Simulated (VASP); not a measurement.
# InSe2 (P4_2/mnm) in VASP: relaxation of cell and atoms with PBE

Aim: the relaxation of cell and atoms of InSe2 with PBE.

Everything below comes from runs of VASP 6.6.1. Logs are shortened: lines on timing, memory, paths and dates and some standing lists are left out, and cuts for length are marked.

## 1. The cell of the first run

It takes space group P4_2/mnm (No. 136, tetragonal). Conventional cell: a = 6.430 Å, b = 6.430 Å, c = 4.191 Å, α = 90.00°, β = 90.00°, γ = 90.00°. Within 3.6 Å of In (site symmetry mmm) lie 6 Se at 2.74 to 2.78 Å. Se (site symmetry m2m) has 3 In at 2.74 to 2.78 Å and 1 Se at 3.53 Å within 3.6 Å.

## 2. Relaxation of cell and atoms, PBE

File INCAR:

```
SYSTEM = InSe2
PREC = Accurate
ENCUT = 600
EDIFF = 1E-6
ISMEAR = 0
SIGMA = 0.1
LREAL = .False.
LASPH = .True.
NELM = 60
ALGO = Normal
ISIF = 3
LWAVE = .False.
LCHARG = .False.
GGA = PE
IBRION = 2
NSW = 100
EDIFFG = -0.01
```

File KPOINTS:

```
Automatic mesh
0
Gamma
  6 6 10
  0 0 0
```

File POSCAR:

```
InSe2
1.0
    6.4300517995      0.0000000000      0.0000000000
    0.0000000000      6.4300517995      0.0000000000
    0.0000000000      0.0000000000      4.1906954372
In Se
2 4
Direct
    0.0000000000      0.0000000000      0.0000000000
    0.5000000000      0.5000000000      0.5000000000
    0.3056661504      0.3056661504      0.0000000000
    0.1943338496      0.8056661504      0.5000000000
    0.6943338496      0.6943338496      0.0000000000
    0.8056661504      0.1943338496      0.5000000000
```

Potentials or basis: VASP PAW PBE potentials, release 64 (In_d, Se).

Command:

```bash
$ cat potpaw_PBE.64/In_d/POTCAR potpaw_PBE.64/Se/POTCAR > POTCAR
$ mpirun -np 1 vasp_std > vasp.out
```

OUTCAR:

```text
SYSTEM = InSe2
   PREC = Accurate
   ENCUT = 600
   EDIFF = 1E-6
   ISMEAR = 0
   LREAL = .False.
   LASPH = .True.
   NELM = 60
   ISIF = 3
   GGA = PE
   IBRION = 2
   NSW = 100
   EDIFFG = -0.01

 ion  position               nearest neighbor table
   1  0.000  0.000  0.000-   4 2.74   6 2.74   4 2.74   6 2.74   5 2.78   3 2.78
   2  0.500  0.500  0.500-   3 2.74   5 2.74   3 2.74   5 2.74   4 2.78   6 2.78
   3  0.306  0.306  0.000-   2 2.74   2 2.74   1 2.78
   4  0.194  0.806  0.500-   1 2.74   1 2.74   2 2.78
   5  0.694  0.694  0.000-   2 2.74   2 2.74   1 2.78
   6  0.806  0.194  0.500-   1 2.74   1 2.74   2 2.78

  LATTYP: Found a simple tetragonal cell.
 ALAT       =     6.4300517995
 C/A-ratio  =     0.6517358752

  Lattice vectors:

 A1 = (   6.4300517995,   0.0000000000,   0.0000000000)
 A2 = (   0.0000000000,   6.4300517995,   0.0000000000)
 A3 = (   0.0000000000,   0.0000000000,   4.1906954372)

Analysis of symmetry for initial positions (statically):
=====================================================================
 Subroutine PRICEL returns:
 Original cell was already a primitive cell.

 Routine SETGRP: Setting up the symmetry group for a
 simple tetragonal supercell.

 Subroutine GETGRP returns: Found 16 space group operations
 (whereof  8 operations were pure point group operations)
 out of a pool of 16 trial point group operations.

The static configuration has the point symmetry D_2h.
 The point group associated with its full space group is D_4h.

Analysis of symmetry for dynamics (positions and initial velocities):
=====================================================================
 Subroutine PRICEL returns:
 Original cell was already a primitive cell.

 Routine SETGRP: Setting up the symmetry group for a
 simple tetragonal supercell.

 Subroutine GETGRP returns: Found 16 space group operations
 (whereof  8 operations were pure point group operations)
 out of a pool of 16 trial point group operations.

The dynamic configuration has the point symmetry D_2h.
 The point group associated with its full space group is D_4h.

 Subroutine INISYM returns: Found 16 space group operations
 (whereof  8 operations are pure point group operations),
 and found     1 'primitive' translations

----------------------------------------------------------------------------------------

                                     Primitive cell

  volume of cell :     173.2667

  direct lattice vectors                    reciprocal lattice vectors
     6.430051800  0.000000000  0.000000000     0.155519742  0.000000000  0.000000000
     0.000000000  6.430051800  0.000000000     0.000000000  0.155519742  0.000000000
     0.000000000  0.000000000  4.190695437     0.000000000  0.000000000  0.238623879

  length of vectors
     6.430051800  6.430051800  4.190695437     0.155519742  0.155519742  0.238623879

  position of ions in fractional coordinates (direct lattice)
     0.000000000  0.000000000  0.000000000
     0.500000000  0.500000000  0.500000000
     0.305666150  0.305666150  0.000000000
     0.194333850  0.805666150  0.500000000
     0.694333850  0.694333850  0.000000000
     0.805666150  0.194333850  0.500000000

  ion indices of the primitive-cell ions
   primitive index   ion index
                 1           1
                 2           2
                 3           3
                 4           4
                 5           5
                 6           6

----------------------------------------------------------------------------------------

 KPOINTS: Automatic mesh

Automatic generation of k-mesh.
 Grid dimensions read from file:
 generate k-points for:    6    6   10

 Generating k-lattice:

  Cartesian coordinates                     Fractional coordinates (reciprocal lattice)
     0.025919957  0.000000000  0.000000000     0.166666667  0.000000000  0.000000000
     0.000000000  0.025919957  0.000000000     0.000000000  0.166666667  0.000000000
     0.000000000  0.000000000  0.023862388     0.000000000  0.000000000  0.100000000

  Length of vectors
     0.025919957  0.025919957  0.023862388

  Shift w.r.t. Gamma in fractional coordinates (k-lattice)
     0.000000000  0.000000000  0.000000000

 Subroutine IBZKPT returns following result:
 ===========================================

 Found     60 irreducible k-points:

 Following reciprocal coordinates:
            Coordinates               Weight
  0.000000  0.000000  0.000000      1.000000
  0.166667  0.000000  0.000000      4.000000
  0.333333  0.000000  0.000000      4.000000
  0.500000  0.000000  0.000000      2.000000
  0.166667  0.166667  0.000000      4.000000
  0.333333  0.166667  0.000000      8.000000
[... 16 lines left out ...]
  0.333333  0.000000  0.200000      8.000000
  0.500000  0.000000  0.200000      4.000000
 [... further k-points ...]
   k-points           NKPTS =     60   k-points in BZ     NKDIM =     60   number of bands    NBANDS=     30
   number of dos      NEDOS =    301   number of ions     NIONS =      6
   total plane-waves  NPLWV = 104976
   dimension x,y,z NGX =    54 NGY =   54 NGZ =   36
   dimension x,y,z NGXF=   108 NGYF=  108 NGZF=   72
   ions per type =               2   4
   NGX,Y,Z   is equivalent  to a cutoff of  13.96, 13.96, 14.28 a.u.
   NGXF,Y,Z  is equivalent  to a cutoff of  27.92, 27.92, 28.56 a.u.
 SYSTEM =  InSe2
   PREC   = accura    normal or accurate (medium, high low for compatibility)
   ISTART =      0    job   : 0-new  1-cont  2-samecut
   ICHARG =      2    charge: 1-file 2-atom 10-const
   ISPIN  =      1    spin polarized calculation?
   LNONCOLLINEAR =      F non collinear calculations
   LSORBIT =      F    spin-orbit coupling
   LASPH  =      T    aspherical Exc in radial PAW
   ENCUT  =  600.0 eV  44.10 Ry    6.64 a.u.  12.84 12.84  8.37*2*pi/ulx,y,z
   NELM   =     60;   NELMIN=  2; NELMDL= -5     # of ELM steps
   EDIFF  = 0.1E-05   stopping-criterion for ELM
   LREAL  =      F    real-space projection
   EDIFFG = -.1E-01   stopping-criterion for IOM
   NSW    =    100    number of steps for IOM
   IBRION =      2    ionic relax: 0-MD 1-quasi-New 2-CG
   NFREE  =      1    steps in history (QN), initial steepest desc. (CG)
   ISIF   =      3    stress and relaxation
   ISYM   =      2    0-nonsym 1-usesym 2-fastsym
   POTIM  = 0.5000    time-step for ionic-motion
   TEBEG  =    0.0;   TEEND  =   0.0 temperature during run
   PSTRESS=    0.0 pullay stress
   NELECT =      50.0000    total number of electrons
   NUPDOWN=      -1.0000    fix difference up-down
   EMIN   =  10.00;   EMAX   =-10.00  energy-range for DOS
   EFERMI =   0.00;   METHOD = LEGACY
   ISMEAR =     0;   SIGMA  =   0.10  broadening in eV -4-tet -1-fermi 0-gaus
   EFERMI_NEDOS =   21; number of points for ismear=-14 and -15
   IALGO  =     38    algorithm
   IMIX   =      4    mixing-type and parameters
     AMIX     =   0.40;   BMIX     =  1.00
     AMIX_MAG =   1.60;   BMIX_MAG =  1.00
  volume/ion in A,a.u.               =      28.88       194.88
  Fermi-wavevector in a.u.,A,eV,Ry     =   1.081832  2.044366 15.923721  1.170360
  Thomas-Fermi vector in A             =   2.217858
   LORBIT       =      0    0 simple, 1 ext, 2 COOP (PROOUT), +10 PAW based schemes
   GGA     = PE    functional components
   LHFCALC =     F    Hartree Fock is set to
   AEXX    =    0.0000 exact exchange contribution
   IVDW    =     0    specifies the selected vdW correction
   LEPSILON=     F    determine dielectric tensor
   LRPA    =     F    only Hartree local field effects (RPA)
 conjugate gradient relaxation of ions
 non-spin polarized calculation
 Gauss-broadening in eV      SIGMA  =   0.10
  energy-cutoff  :      600.00
  volume of cell :      173.27
 maximum number of plane-waves:      5821
 NGX is ok and might be reduce to    54

--------------------------------------- Ionic step        1  -------------------------------------------

 number of electron      50.0000002 magnetization

 Free energy of the ion-electron system (eV)
  ---------------------------------------------------
  ext. energy  EPLUGINS =         0.00000000
  ---------------------------------------------------
  free energy    TOTEN  =       -19.66552108 eV

  energy without entropy =      -19.62147728  energy(sigma->0) =      -19.64349918

------------------------ aborting loop because EDIFF is reached ----------------------------------------

  FORCE on cell =-STRESS in cart. coord.  units (eV):
  Direction    XX          YY          ZZ          XY          YZ          ZX
  --------------------------------------------------------------------------------------
  -------------------------------------------------------------------------------------
  Total        0.0532256      0.0532256     -0.7458416     -0.0000000      0.0000000      0.0000000
  in kB        0.4921713      0.4921713     -6.8967133     -0.0000000      0.0000000      0.0000000
  external PRESSURE =      -1.9707902 kB  Pullay stress =       0.0000000 kB

 VOLUME and BASIS-vectors are now :
 -----------------------------------------------------------------------------
  energy-cutoff  :      600.00
  volume of cell :      173.27
      direct lattice vectors                 reciprocal lattice vectors
     6.430051800  0.000000000  0.000000000     0.155519742  0.000000000  0.000000000
     0.000000000  6.430051800  0.000000000     0.000000000  0.155519742  0.000000000
     0.000000000  0.000000000  4.190695437     0.000000000  0.000000000  0.238623879
[... 281 lines left out ...]
 POSITION                                       TOTAL-FORCE (eV/Angst)
 -----------------------------------------------------------------------------------
      0.00000      0.00000      0.00000         0.000000      0.000000      0.000000
      3.24675      3.24675      2.05652        -0.000000      0.000000      0.000000
      1.98427      1.98427      0.00000        -0.007791     -0.007791     -0.000000
      1.26248      5.23101      2.05652         0.007791     -0.007791     -0.000000
      4.50923      4.50923      0.00000         0.007791      0.007791      0.000000
      5.23101      1.26248      2.05652        -0.007791      0.007791      0.000000
 -----------------------------------------------------------------------------------
    total drift:                               -0.000000      0.000000      0.000000

  FREE ENERGIE OF THE ION-ELECTRON SYSTEM (eV)
  ---------------------------------------------------
  free  energy   TOTEN  =       -19.6728292451 eV

  energy  without entropy=      -19.6275049712  energy(sigma->0) =      -19.65016711

--------------------------------------- Ionic step        9  -------------------------------------------

 number of electron      49.9999993 magnetization

 Free energy of the ion-electron system (eV)
  ---------------------------------------------------
  ext. energy  EPLUGINS =         0.00000000
  ---------------------------------------------------
  free energy    TOTEN  =       -19.67284846 eV

  energy without entropy =      -19.62749976  energy(sigma->0) =      -19.65017411

 E-fermi :   2.5385     XC(G=0):  -8.8755

 val. band max:        2.5327865293   @ k =   0.5000   0.3333   0.1000
 cond. band min:       2.5387457686   @ k =   0.3333   0.1667   0.4000
 fundamental gap:      0.0059592393
 Fermi energy:         2.5384890842

 k-point     1 :       0.0000    0.0000    0.0000
  band No.  band energies     occupation
      1     -11.7211      2.00000
      2     -11.4773      2.00000
      3     -11.3946      2.00000
      4     -11.3946      2.00000
      5     -11.3193      2.00000
      6     -11.3092      2.00000
[... 781 lines left out ...]
     29       7.5952      0.00000
     30       7.5952      0.00000

 [... further k-points ...]

------------------------ aborting loop because EDIFF is reached ----------------------------------------

  FORCE on cell =-STRESS in cart. coord.  units (eV):
  Direction    XX          YY          ZZ          XY          YZ          ZX
  --------------------------------------------------------------------------------------
  -------------------------------------------------------------------------------------
  Total        0.0120873      0.0120873      0.0375878      0.0000000      0.0000000      0.0000000
  in kB        0.1117175      0.1117175      0.3474068      0.0000000      0.0000000      0.0000000
  external PRESSURE =       0.1902806 kB  Pullay stress =       0.0000000 kB

 VOLUME and BASIS-vectors are now :
 -----------------------------------------------------------------------------
  energy-cutoff  :      600.00
  volume of cell :      173.35
      direct lattice vectors                 reciprocal lattice vectors
     6.493742108 -0.000000000  0.000000000     0.153994412  0.000000000  0.000000000
    -0.000000000  6.493742108  0.000000000     0.000000000  0.153994412  0.000000000
     0.000000000  0.000000000  4.110825468     0.000000000  0.000000000  0.243260145

 POSITION                                       TOTAL-FORCE (eV/Angst)
 -----------------------------------------------------------------------------------
      0.00000      0.00000      0.00000        -0.000000      0.000000     -0.000000
      3.24687      3.24687      2.05541        -0.000000      0.000000     -0.000000
      1.98390      1.98390      0.00000        -0.006256     -0.006256     -0.000000
      1.26297      5.23077      2.05541         0.006256     -0.006256     -0.000000
      4.50984      4.50984      0.00000         0.006256      0.006256      0.000000
      5.23077      1.26297      2.05541        -0.006256      0.006256     -0.000000
 -----------------------------------------------------------------------------------
    total drift:                                0.000000      0.000000      0.000000

  FREE ENERGIE OF THE ION-ELECTRON SYSTEM (eV)
  ---------------------------------------------------
  free  energy   TOTEN  =       -19.6728484619 eV

  energy  without entropy=      -19.6274997607  energy(sigma->0) =      -19.65017411

 reached required accuracy - stopping structural energy minimisation
```

Wall time 25 min (1 thread of AMD EPYC 7R13 (Zen 3), shared host); peak memory 0.52 GiB.

What came out:

| Quantity | Value |
| --- | --- |
| Free energy | -19.6728 eV |
| Relaxed volume | 28.89 Å³/atom |
| Relaxed cell | a = 6.494 Å, b = 6.494 Å, c = 4.111 Å, α = 90.00°, β = 90.00°, γ = 90.00° |
| Space group after relaxing (to 0.1 Å) | P4_2/mnm (No. 136) |
| Energy gained by relaxing | 1.2 meV/atom |
| Ionic steps | 9 |
| Pressure after relaxing | 0.0 GPa |
| Largest force after relaxing | 0.009 eV/Å |
| Band gap on the k mesh | zero (bands 25 and 26 overlap by 0.91 eV) |

Forces on the atoms (eV/Å):
```
In   0.000  0.000  0.000
In   0.000  0.000  0.000
Se  -0.006 -0.006  0.000
Se   0.006 -0.006  0.000
Se   0.006  0.006  0.000
Se  -0.006  0.006  0.000
```

The path:
| step | energy change (eV) | largest force (eV/Å) | pressure (GPa) | volume (Å³) |
| --- | --- | --- | --- | --- |
| 1 | 0.0000 | 0.0165 | -0.20 | 173.27 |
| 2 | -0.0031 | 0.0066 | 0.11 | 172.38 |
| 3 | -0.0036 | 0.0192 | 0.27 | 171.91 |
| 4 | -0.0060 | 0.0174 | 0.14 | 172.59 |
| 5 | -0.0072 | 0.0130 | -0.07 | 173.75 |
| 6 | -0.0073 | 0.0145 | -0.02 | 173.52 |
| 7 | -0.0073 | 0.0142 | -0.03 | 173.55 |
| 8 | -0.0073 | 0.0110 | 0.00 | 173.43 |
| 9 | -0.0073 | 0.0088 | 0.02 | 173.35 |

Final structure:
```
In Se
1.0
     6.49374    0.00000    0.00000
     0.00000    6.49374    0.00000
     0.00000    0.00000    4.11083
In Se
2 4
Direct
  0.00000 0.00000 0.00000
  0.50000 0.50000 0.50000
  0.30551 0.30551 0.00000
  0.19449 0.80551 0.50000
  0.69449 0.69449 0.00000
  0.80551 0.19449 0.50000
```

Levels at points of the mesh, in eV from the Fermi level:
```
           k point  band 22  band 23  band 24  band 25  band 26  band 27  band 28  band 29
(0.00, 0.00, 0.00)    -0.20    -0.20     0.11     0.21     0.21     0.68     2.95     3.97
(0.50, 0.00, 0.00)    -1.16    -0.08    -0.08     0.17     0.17     2.25     2.25     4.50
(0.50, 0.50, 0.00)    -0.89    -0.46    -0.46    -0.27    -0.27     2.32     2.32     5.08
(0.00, 0.00, 0.50)    -1.47    -0.90    -0.90    -0.68    -0.68     2.56     2.56     6.54
(0.50, 0.00, 0.50)    -1.14    -0.35    -0.35     0.09     0.09     3.06     3.06     4.13
(0.50, 0.50, 0.50)    -1.40    -0.26    -0.26    -0.24    -0.24     1.85     1.85     5.72
```

Caveat: spin-orbit coupling is left out, which moves the levels of the heavy elements.
